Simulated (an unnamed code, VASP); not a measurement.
TiW2N3 in VASP and in the unnamed code

```
Ti W N
1.0
     4.97442    0.00000    0.00000
    -2.48721    4.30797    0.00000
     0.00000    0.00000    2.81436
Ti W N
1 2 3
Direct
  0.00000 0.00000 0.50000
  0.66667 0.33333 0.50000
  0.33333 0.66667 0.50000
  0.66758 0.00000 0.00000
  0.33242 0.33242 0.00000
  0.00000 0.66758 0.00000
```

Alike in both runs: functional PBE; k mesh 12 × 12 × 14; occupations gaussian, width 0.1 eV; no spin polarisation.

The unnamed code relaxed the structure, and its values are those at the end. VASP's run is a single point on that final structure, the one shown.

```csv
,VASP,unnamed code
version,VASP 6.6.1,unnamed code
potentials or method,"VASP PAW PBE potentials, release 64 (Ti_sv, W_sv, N)","scalar-relativistic, plane waves, PAW"
plane-wave cutoff (eV),520,420
valence electrons in the cell,55,55
```

VASP gave:

- gap on the k mesh at the Fermi level (eV): none
- pressure (GPa): 1.2
- rms of the force components (eV/Å): 0.015

Problem. Estimate the unnamed code's values.

Solution. gap on the k mesh at the Fermi level (eV): none; pressure (GPa): 0.0; rms of the force components (eV/Å): 0.001.

A gap of «none» marks a metal or a gap that the smearing closes.

Spin-orbit coupling is off throughout.

Cost of the runs:

- unnamed code: 9.4 s of wall time on 4 threads of an Intel Xeon 6975P-C (Granite Rapids), started by `dft run input.yaml --threads 4 --pin off --max-ram 8192MiB --backend cpu --events-out ev --progress --plain --runs-dir out`.

Each run was timed once on a host shared with other jobs, which can slow it. The unnamed code's time covers its whole relaxation, of 2 steps. The unnamed code was a development build.
